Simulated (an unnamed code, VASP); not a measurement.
# TiAl3: VASP beside the unnamed code

The input INCAR:

```
PREC = Accurate
ENCUT = 500
EDIFF = 1E-6
ISMEAR = 0
SIGMA = 0.15
LREAL = False
LASPH = True
NELM = 120
ALGO = Normal
ISIF = 2
LWAVE = False
LCHARG = False
GGA = PS
NBANDS = 44
GGA_COMPAT = False
```

The input KPOINTS:

```
Automatic mesh
0
Gamma
  12 12 4
```

File POSCAR:

```
TiAl3
1.0
    0.0000000000     -3.9483448101      0.0000000000
    0.0000000000      0.0000000000     -3.9483448101
   11.8450344303     -0.9870862025      0.9870862025
Ti Al
3 9
Direct
   -0.0208333333      1.0208333333      0.0833333333
   -0.1041666667      1.1041666667      0.4166666667
   -0.1875000000      1.1875000000      0.7500000000
    0.2708333333      0.2291666667      0.9166666667
    0.4375000000      0.0625000000      0.2500000000
    0.3541666667      0.1458333333      0.5833333333
   -0.2291666667      0.7291666667      0.9166666667
   -0.0625000000      0.5625000000      0.2500000000
   -0.1458333333      0.6458333333      0.5833333333
    0.3125000000      0.6875000000      0.7500000000
    0.4791666667      0.5208333333      0.0833333333
    0.3958333333      0.6041666667      0.4166666667
```

Input for the unnamed code:

```yaml
crystal:
  lattice:
    - [0.0, -3.9483448101, 0.0]
    - [0.0, 0.0, -3.9483448101]
    - [11.8450344302, -0.9870862025, 0.9870862025]
  atoms:
    - { symbol: Ti, position: [-0.0208333333, 1.0208333333, 0.0833333333] }
    - { symbol: Ti, position: [-0.1041666667, 1.1041666667, 0.4166666667] }
    - { symbol: Ti, position: [-0.1875, 1.1875, 0.75] }
    - { symbol: Al, position: [0.2708333333, 0.2291666667, 0.9166666667] }
    - { symbol: Al, position: [0.4375, 0.0625, 0.25] }
    - { symbol: Al, position: [0.3541666667, 0.1458333333, 0.5833333333] }
    - { symbol: Al, position: [-0.2291666667, 0.7291666667, 0.9166666667] }
    - { symbol: Al, position: [-0.0625, 0.5625, 0.25] }
    - { symbol: Al, position: [-0.1458333333, 0.6458333333, 0.5833333333] }
    - { symbol: Al, position: [0.3125, 0.6875, 0.75] }
    - { symbol: Al, position: [0.4791666667, 0.5208333333, 0.0833333333] }
    - { symbol: Al, position: [0.3958333333, 0.6041666667, 0.4166666667] }
basis:
  ecutwfc: 420
kpoints:
  mp_grid: { grid: [12, 12, 4] }
hamiltonian:
  xc: pbesol
scf:
  occupations: { method: gaussian, width: 0.15 }
output:
  forces: true
  stress: true
  eigenvalues: true
```

Alike in both runs: task single point; functional PBEsol; k mesh 12 × 12 × 4; occupations gaussian, width 0.15 eV; no spin polarisation.

|  | VASP | unnamed code |
| --- | --- | --- |
| version | VASP 6.6.1 | unnamed code |
| potentials or method | VASP PAW PBE potentials, release 64 (Ti_sv, Al) | scalar-relativistic, plane waves, PAW |
| plane-wave cutoff (eV) | 500 | 420 |
| valence electrons in the cell | 63 | 63 |

The unnamed code gave:

* gap on the k mesh at the Fermi level (eV): none
* pressure (GPa): 4.3
* traceless stress, the component that is largest in VASP (GPa): 6.06
* rms of the force components (eV/Å): 0.893

Question: What did VASP give for the same quantities?

Answer: gap on the k mesh at the Fermi level (eV): none; pressure (GPa): 4.4; traceless stress, the component that is largest in VASP (GPa): 6.07; rms of the force components (eV/Å): 0.895.

VASP's potentials were made for PBE, not for PBEsol. Atom by atom the forces differ by 0.002 eV/Å (rms over components). A gap of «none» marks a metal or a gap that the smearing closes.

Run times:

|  | VASP | unnamed code |
| --- | --- | --- |
| wall time | not given | 66 s |
| run on | 1 core | 2 threads |
| processor | AMD EPYC 9R45 (Zen 5) | Arm Neoverse V1 |
| launch command | `mpirun -np 1 vasp_std > vasp.out` | `dft run input.yaml --threads 2 --pin off --max-ram 5120MiB --backend cpu --events-out ev --progress --plain --runs-dir out` |

Each run was timed once on a shared host, so it is rough. A run may also have computed things that aren't shown. The unnamed code was a development build. These times show the scale of the cost.
